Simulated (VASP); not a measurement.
# K (P6_3/mmc) in VASP: further runs, part 2 of 2

VASP 6.6.1. Earlier steps stand in the parts before.

### 3 Single point, PBEsol

This run uses another cell than the first one, of 75.74 Å³/atom.

INCAR reads:

```
SYSTEM = K
PREC = Accurate
ENCUT = 500
EDIFF = 1E-6
ISMEAR = -1
SIGMA = 0.1
LREAL = .False.
LASPH = .True.
NELM = 120
ALGO = Normal
ISIF = 2
LWAVE = .False.
LCHARG = .False.
GGA = PS
NBANDS = 26
GGA_COMPAT = .False.
```

KPOINTS reads:

```
regular mesh
0
Gamma
  6 6 2
  0 0 0
```

POSCAR reads:

```
K
1.0
    4.7364301230      0.0000000000      0.0000000000
   -2.3682150615      4.1018688293      0.0000000000
    0.0000000000      0.0000000000     15.5938340601
K
4
Direct
    0.0000000000      0.0000000000      0.0000000000
    0.3333333333      0.6666666667      0.7500000000
    0.0000000000      0.0000000000      0.5000000000
    0.6666666667      0.3333333333      0.2500000000
```

Potentials or basis: VASP PAW PBE potentials, release 64 (K_sv).

Started as:

```
> cat potpaw_PBE.64/K_sv/POTCAR > POTCAR
> mpirun -np 1 vasp_std > vasp.out
```

OUTCAR:

```text
SYSTEM = K
   PREC = Accurate
   ENCUT = 500
   EDIFF = 1E-6
   ISMEAR = -1
   LREAL = .False.
   LASPH = .True.
   NELM = 120
   ISIF = 2
   GGA = PS

 ion  position               nearest neighbor table
   1  0.000  0.000  0.000-
   2  0.333  0.667  0.750-
   3  0.000  0.000  0.500-
   4  0.667  0.333  0.250-

  LATTYP: Found a hexagonal cell.
 ALAT       =     4.7364301230
 C/A-ratio  =     3.2923179811

  Lattice vectors:

 A1 = (   4.7364301230,   0.0000000000,   0.0000000000)
 A2 = (  -2.3682150615,   4.1018688293,   0.0000000000)
 A3 = (   0.0000000000,   0.0000000000,  15.5938340601)

Analysis of symmetry for initial positions (statically):
=====================================================================
 Subroutine PRICEL returns:
 Original cell was already a primitive cell.

 Routine SETGRP: Setting up the symmetry group for a
 hexagonal supercell.

 Subroutine GETGRP returns: Found 24 space group operations
 (whereof 12 operations were pure point group operations)
 out of a pool of 24 trial point group operations.

The static configuration has the point symmetry D_3d.
 The point group associated with its full space group is D_6h.

Analysis of symmetry for dynamics (positions and initial velocities):
=====================================================================
 Subroutine PRICEL returns:
 Original cell was already a primitive cell.

 Routine SETGRP: Setting up the symmetry group for a
 hexagonal supercell.

 Subroutine GETGRP returns: Found 24 space group operations
 (whereof 12 operations were pure point group operations)
 out of a pool of 24 trial point group operations.

The dynamic configuration has the point symmetry D_3d.
 The point group associated with its full space group is D_6h.
[... 105 lines left out ...]
   EMIN   =  10.00;   EMAX   =-10.00  energy-range for DOS
   EFERMI =   0.00;   METHOD = LEGACY
   ISMEAR =    -1;   SIGMA  =   0.10  broadening in eV -4-tet -1-fermi 0-gaus
   EFERMI_NEDOS =   21; number of points for ismear=-14 and -15
   IALGO  =     38    algorithm
   IMIX   =      4    mixing-type and parameters
     AMIX     =   0.40;   BMIX     =  1.00
     AMIX_MAG =   1.60;   BMIX_MAG =  1.00
  volume/ion in A,a.u.               =      75.74       511.12
  Fermi-wavevector in a.u.,A,eV,Ry     =   0.804848  1.520942  8.813580  0.647780
  Thomas-Fermi vector in A             =   1.912981
   LORBIT       =      0    0 simple, 1 ext, 2 COOP (PROOUT), +10 PAW based schemes
   GGA     = PS    functional components
   LHFCALC =     F    Hartree Fock is set to
   AEXX    =    0.0000 exact exchange contribution
   IVDW    =     0    specifies the selected vdW correction
   LEPSILON=     F    determine dielectric tensor
   LRPA    =     F    only Hartree local field effects (RPA)
 non-spin polarized calculation
  energy-cutoff  :      500.00
  volume of cell :      302.96
 maximum number of plane-waves:      7724
 NGX is ok and might be reduce to    36

 number of electron      36.0000001 magnetization

 Free energy of the ion-electron system (eV)
  ---------------------------------------------------
  ext. energy  EPLUGINS =         0.00000000
  ---------------------------------------------------
  free energy    TOTEN  =        -4.56681930 eV

  energy without entropy =       -4.46645628  energy(sigma->0) =       -4.51663779

 E-fermi :  -0.2322     XC(G=0):  -5.6234

 val. band max:       -0.3535585196   @ k =   0.3333   0.1667   0.5000
 cond. band min:      -0.1218940715   @ k =   0.1667   0.1667   0.5000
 fundamental gap:      0.2316644481
 Fermi energy:        -0.2321970316

 k-point     1 :       0.0000    0.0000    0.0000
  band No.  band energies     occupation
      1     -32.2359      2.00000
      2     -32.2346      2.00000
      3     -32.2341      2.00000
      4     -32.2327      2.00000
      5     -15.8080      2.00000
      6     -15.7789      2.00000
[... 395 lines left out ...]
     25       1.6558      0.00000
     26       1.6558      0.00000

------------------------ aborting loop because EDIFF is reached ----------------------------------------

  FORCE on cell =-STRESS in cart. coord.  units (eV):
  Direction    XX          YY          ZZ          XY          YZ          ZX
  --------------------------------------------------------------------------------------
  -------------------------------------------------------------------------------------
  Total       -0.2900384     -0.2900384     -0.5721914      0.0000000     -0.0000000     -0.0000000
  in kB       -1.5338408     -1.5338408     -3.0259801      0.0000000     -0.0000000     -0.0000000
  external PRESSURE =      -2.0312206 kB  Pullay stress =       0.0000000 kB

 VOLUME and BASIS-vectors are now :
 -----------------------------------------------------------------------------
  energy-cutoff  :      500.00
  volume of cell :      302.96
      direct lattice vectors                 reciprocal lattice vectors
     4.736430123  0.000000000  0.000000000     0.211129474  0.121895658  0.000000000
    -2.368215061  4.101868829  0.000000000     0.000000000  0.243791316  0.000000000
     0.000000000  0.000000000 15.593834060     0.000000000  0.000000000  0.064127911

 POSITION                                       TOTAL-FORCE (eV/Angst)
 -----------------------------------------------------------------------------------
      0.00000      0.00000      0.00000         0.000000      0.000000     -0.000000
     -0.00000      2.73458     11.69538         0.000000     -0.000000      0.000000
      0.00000      0.00000      7.79692         0.000000      0.000000     -0.000000
      2.36822      1.36729      3.89846        -0.000000      0.000000     -0.000000
 -----------------------------------------------------------------------------------
    total drift:                               -0.000000      0.000000     -0.000000

  FREE ENERGIE OF THE ION-ELECTRON SYSTEM (eV)
  ---------------------------------------------------
  free  energy   TOTEN  =        -4.5668192961 eV

  energy  without entropy=       -4.4664562757  energy(sigma->0) =       -4.51663779
```

stdout:

```text
POSCAR found type information on POSCAR K
 POSCAR found :  1 types and       4 ions
 scaLAPACK will be used
 -----------------------------------------------------------------------------
|                                                                             |
|                                                                             |
|     You enforced a specific xc type in the INCAR file but a different       |
|     I HOPE YOU KNOW WHAT YOU ARE DOING!                                     |
|                                                                             |
 -----------------------------------------------------------------------------

 LDA part: xc-table for (Slater+PW92), standard interpolation
 POSCAR, INCAR and KPOINTS ok, starting setup
 FFT: planning ... GRIDC
 FFT: planning ... GRID_SOFT
 FFT: planning ... GRID
 WAVECAR not read
 entering main loop
```

Run time: 1.9 min. Hardware: 1 thread of Intel Xeon 8481C, shared host; peak memory 0.41 GiB.

Results:

```
Free energy            : -4.5668 eV
Pressure               : -0.2 GPa
Band gap on the k mesh : zero (bands 18 and 19 overlap by 2.33 eV)
```

Caveat: the PAW data sets were made with another functional, which shifts forces and pressure a little.

### 4 Single point, PBEsol

This run uses another cell than the first one, of 78.06 Å³/atom.

INCAR reads:

```
PREC     = Accurate       # precision mode
ENCUT    = 500            # plane-wave cutoff, eV
EDIFF    = 1E-6           # SCF threshold, eV
ISMEAR   = -1             # smearing method
SIGMA    = 0.1            # smearing width, eV
LREAL    = False          # projectors in reciprocal space
LASPH    = True           # aspherical terms in the spheres
NELM     = 120            # most SCF steps
ALGO     = Normal         # electronic algorithm
ISIF     = 2              # what is computed and relaxed
LWAVE    = False          # write WAVECAR
LCHARG   = False          # write CHGCAR
GGA      = PS             # functional
NBANDS   = 26             # bands
GGA_COMPAT= False
```

KPOINTS reads:

```
Automatic mesh
0
Gamma
  6 6 2
```

POSCAR reads:

```
K
1.0
    4.7842760898      0.0000000000      0.0000000000
   -2.3921380449      4.1433046523      0.0000000000
    0.0000000000      0.0000000000     15.7513581971
K
4
Direct
    0.0000000000      0.0000000000      0.0000000000
    0.3333333333      0.6666666667      0.7500000000
    0.0000000000      0.0000000000      0.5000000000
    0.6666666667      0.3333333333      0.2500000000
```

Potentials or basis: VASP PAW PBE potentials, release 64 (K_sv).

Started as:

```
> cat potpaw_PBE.64/K_sv/POTCAR > POTCAR
> mpirun -np 1 vasp_std > vasp.out
```

OUTCAR:

```text
PREC = Accurate
   ENCUT = 500
   EDIFF = 1E-6
   ISMEAR = -1
   LREAL = False
   LASPH = True
   NELM = 120
   ISIF = 2
   GGA = PS

 ion  position               nearest neighbor table
   1  0.000  0.000  0.000-
   2  0.333  0.667  0.750-
   3  0.000  0.000  0.500-
   4  0.667  0.333  0.250-

  LATTYP: Found a hexagonal cell.
 ALAT       =     4.7842760898
 C/A-ratio  =     3.2923179811

  Lattice vectors:

 A1 = (   4.7842760898,   0.0000000000,   0.0000000000)
 A2 = (  -2.3921380449,   4.1433046523,   0.0000000000)
 A3 = (   0.0000000000,   0.0000000000,  15.7513581971)

Analysis of symmetry for initial positions (statically):
=====================================================================
 Subroutine PRICEL returns:
 Original cell was already a primitive cell.

 Routine SETGRP: Setting up the symmetry group for a
 hexagonal supercell.
[... 156 lines left out ...]
  ext. energy  EPLUGINS =         0.00000000
  ---------------------------------------------------
  free energy    TOTEN  =        -4.55338059 eV

  energy without entropy =       -4.45126473  energy(sigma->0) =       -4.50232266

 E-fermi :  -0.2926     XC(G=0):  -5.5501

 val. band max:       -0.4122791756   @ k =   0.3333   0.1667   0.5000
 cond. band min:      -0.1839912504   @ k =   0.1667   0.1667   0.5000
 fundamental gap:      0.2282879252
 Fermi energy:        -0.2926104330

 k-point     1 :       0.0000    0.0000    0.0000
  band No.  band energies     occupation
      1     -32.3179      2.00000
      2     -32.3168      2.00000
      3     -32.3163      2.00000
      4     -32.3152      2.00000
      5     -15.8852      2.00000
      6     -15.8592      2.00000
[... 395 lines left out ...]
     25       1.5824      0.00000
     26       1.5824      0.00000

------------------------ aborting loop because EDIFF is reached ----------------------------------------

  FORCE on cell =-STRESS in cart. coord.  units (eV):
  Direction    XX          YY          ZZ          XY          YZ          ZX
  --------------------------------------------------------------------------------------
  -------------------------------------------------------------------------------------
  Total       -0.4652567     -0.4652567     -0.7377669     -0.0000000     -0.0000000      0.0000000
  in kB       -2.3873831     -2.3873831     -3.7857213     -0.0000000     -0.0000000      0.0000000
  external PRESSURE =      -2.8534958 kB  Pullay stress =       0.0000000 kB

 VOLUME and BASIS-vectors are now :
 -----------------------------------------------------------------------------
  energy-cutoff  :      500.00
  volume of cell :      312.23
      direct lattice vectors                 reciprocal lattice vectors
     4.784276090  0.000000000  0.000000000     0.209018038  0.120676620  0.000000000
    -2.392138045  4.143304652  0.000000000     0.000000000  0.241353239  0.000000000
     0.000000000  0.000000000 15.751358197     0.000000000  0.000000000  0.063486589

 POSITION                                       TOTAL-FORCE (eV/Angst)
 -----------------------------------------------------------------------------------
      0.00000      0.00000      0.00000        -0.000000      0.000000      0.000000
     -0.00000      2.76220     11.81352         0.000000     -0.000000     -0.000000
      0.00000      0.00000      7.87568        -0.000000      0.000000      0.000000
      2.39214      1.38110      3.93784        -0.000000      0.000000      0.000000
 -----------------------------------------------------------------------------------
    total drift:                               -0.000000      0.000000     -0.000000

  FREE ENERGIE OF THE ION-ELECTRON SYSTEM (eV)
  ---------------------------------------------------
  free  energy   TOTEN  =        -4.5533805922 eV

  energy  without entropy=       -4.4512647350  energy(sigma->0) =       -4.50232266
```

stdout:

```text
POSCAR found type information on POSCAR K
 POSCAR found :  1 types and       4 ions
 scaLAPACK will be used
 -----------------------------------------------------------------------------
|                                                                             |
|                                                                             |
|     You enforced a specific xc type in the INCAR file but a different       |
|     I HOPE YOU KNOW WHAT YOU ARE DOING!                                     |
|                                                                             |
 -----------------------------------------------------------------------------

 LDA part: xc-table for (Slater+PW92), standard interpolation
 POSCAR, INCAR and KPOINTS ok, starting setup
 FFT: planning ... GRIDC
 FFT: planning ... GRID_SOFT
 FFT: planning ... GRID
 WAVECAR not read
 entering main loop
```

Run time: 1.9 min. Hardware: 1 thread of Intel Xeon 8481C, shared host; peak memory 0.41 GiB.

What came out:

- Free energy: -4.5534 eV
- Pressure: -0.3 GPa
- Band gap on the k mesh: zero (bands 18 and 19 overlap by 2.30 eV)

Levels at points of the mesh, in eV from the Fermi level:
```tsv
k point	band 16	band 17	band 18	band 19	band 20	band 21
(0.00, 0.00, 0.00)	-15.54	-2.07	-1.40	-1.40	0.30	0.51
(0.50, 0.00, 0.00)	-15.55	0.16	0.23	0.64	0.64	0.80
(0.00, 0.00, 0.50)	-15.54	-1.90	-1.90	-0.61	-0.61	1.54
(0.50, 0.00, 0.50)	-15.55	0.28	0.28	0.38	0.38	1.22
```

Caveat: the PAW data sets were made with another functional, which shifts forces and pressure a little.

### 5 Single point, PBEsol

This run uses another cell than the first one, of 80.38 Å³/atom.

INCAR reads:

```
SYSTEM = K
PREC = Accurate
ENCUT = 500
EDIFF = 1E-6
ISMEAR = -1
SIGMA = 0.1
LREAL = .False.
LASPH = .True.
NELM = 120
ALGO = Normal
ISIF = 2
LWAVE = .False.
LCHARG = .False.
GGA = PS
NBANDS = 26
GGA_COMPAT = .False.
```

KPOINTS reads:

```
Automatic mesh
0
Gamma
  6 6 2
  0 0 0
```

POSCAR reads:

```
K
1.0
    4.8311837486      0.0000000000      0.0000000000
   -2.4155918743      4.1839278766      0.0000000000
    0.0000000000      0.0000000000     15.9057931256
K
4
Direct
    0.0000000000      0.0000000000      0.0000000000
    0.3333333333      0.6666666667      0.7500000000
    0.0000000000      0.0000000000      0.5000000000
    0.6666666667      0.3333333333      0.2500000000
```

Started as:

```
> cat potpaw_PBE.64/K_sv/POTCAR > POTCAR
> mpirun -np 1 vasp_std > vasp.out
```

It took 97 s on 1 thread of Intel Xeon 8481C, shared host; peak memory 0.42 GiB.

The run converged. Its results:

- Free energy: -4.5355 eV
- Pressure: -0.4 GPa
- Band gap on the k mesh: zero (bands 18 and 19 overlap by 2.27 eV)

Stress tensor (GPa, compression positive):
```
-0.32  0.00  0.00
 0.00 -0.32  0.00
 0.00  0.00 -0.45
```

Levels at points of the mesh, in eV from the Fermi level:
```csv
k point,band 16,band 17,band 18,band 19,band 20,band 21
"(0.00, 0.00, 0.00)",-15.56,-2.03,-1.37,-1.37,0.29,0.50
"(0.50, 0.00, 0.00)",-15.57,0.16,0.22,0.64,0.64,0.79
"(0.00, 0.00, 0.50)",-15.56,-1.86,-1.86,-0.60,-0.60,1.52
"(0.50, 0.00, 0.50)",-15.57,0.27,0.27,0.38,0.38,1.21
```

Caveat: the PAW data sets were made with another functional, which shifts forces and pressure a little.

### 6 Single point, PBEsol

This run uses another cell than the first one, of 82.70 Å³/atom.

INCAR is that of step 5.

KPOINTS is that of step 5.

POSCAR reads:

```
K
1.0
    4.8771977918      0.0000000000      0.0000000000
   -2.4385988959      4.2237772071      0.0000000000
    0.0000000000      0.0000000000     16.0572859873
K
4
Direct
    0.0000000000      0.0000000000      0.0000000000
    0.3333333333      0.6666666667      0.7500000000
    0.0000000000      0.0000000000      0.5000000000
    0.6666666667      0.3333333333      0.2500000000
```

Potentials or basis: VASP PAW PBE potentials, release 64 (K_sv).

Started as:

```
> cat potpaw_PBE.64/K_sv/POTCAR > POTCAR
> mpirun -np 1 vasp_std > vasp.out
```

Run time: 98 s. Hardware: 1 thread of Intel Xeon 8481C, shared host; peak memory 0.41 GiB.

Results (log left out):

```
Free energy            : -4.5138 eV
Pressure               : -0.4 GPa
Band gap on the k mesh : zero (bands 18 and 19 overlap by 2.24 eV)
```

Stress tensor (GPa, compression positive):
```
-0.38  0.00  0.00
 0.00 -0.38  0.00
 0.00  0.00 -0.50
```

Levels at points of the mesh, in eV from the Fermi level:
| k point | band 16 | band 17 | band 18 | band 19 | band 20 | band 21 |
| --- | --- | --- | --- | --- | --- | --- |
| (0.00, 0.00, 0.00) | -15.59 | -1.99 | -1.35 | -1.35 | 0.29 | 0.49 |
| (0.50, 0.00, 0.00) | -15.59 | 0.15 | 0.22 | 0.64 | 0.64 | 0.78 |
| (0.00, 0.00, 0.50) | -15.59 | -1.83 | -1.83 | -0.59 | -0.59 | 1.50 |
| (0.50, 0.00, 0.50) | -15.59 | 0.27 | 0.27 | 0.37 | 0.37 | 1.21 |

Caveat: the PAW data sets were made with another functional, which shifts forces and pressure a little.

### 7 Summary

```tsv
cell	gap on the mesh (eV)	pressure (GPa)
a = 4.688, b = 4.688, c = 15.433 Å, angles 90.0, 90.0, 120.0°, 4 atoms	none	-0.1
a = 4.736, b = 4.736, c = 15.594 Å, angles 90.0, 90.0, 120.0°, 4 atoms	none	-0.2
a = 4.784, b = 4.784, c = 15.751 Å, angles 90.0, 90.0, 120.0°, 4 atoms	none	-0.3
a = 4.831, b = 4.831, c = 15.906 Å, angles 90.0, 90.0, 120.0°, 4 atoms	none	-0.4
a = 4.877, b = 4.877, c = 16.057 Å, angles 90.0, 90.0, 120.0°, 4 atoms	none	-0.4
```

Alike in all rows: task single point; level PBEsol; potentials or basis VASP PAW PBE potentials, release 64 (K_sv); no spin polarisation; k mesh 6 × 6 × 2; cutoff (eV) 500; smearing fermi-dirac 0.1 eV.

Caveats: the PAW data sets were made with another functional, which shifts forces and pressure a little.

Absolute energies hang on the potentials; compare differences alone.

The gap in the log of VASP goes by the Fermi energy; the results here count the filled bands.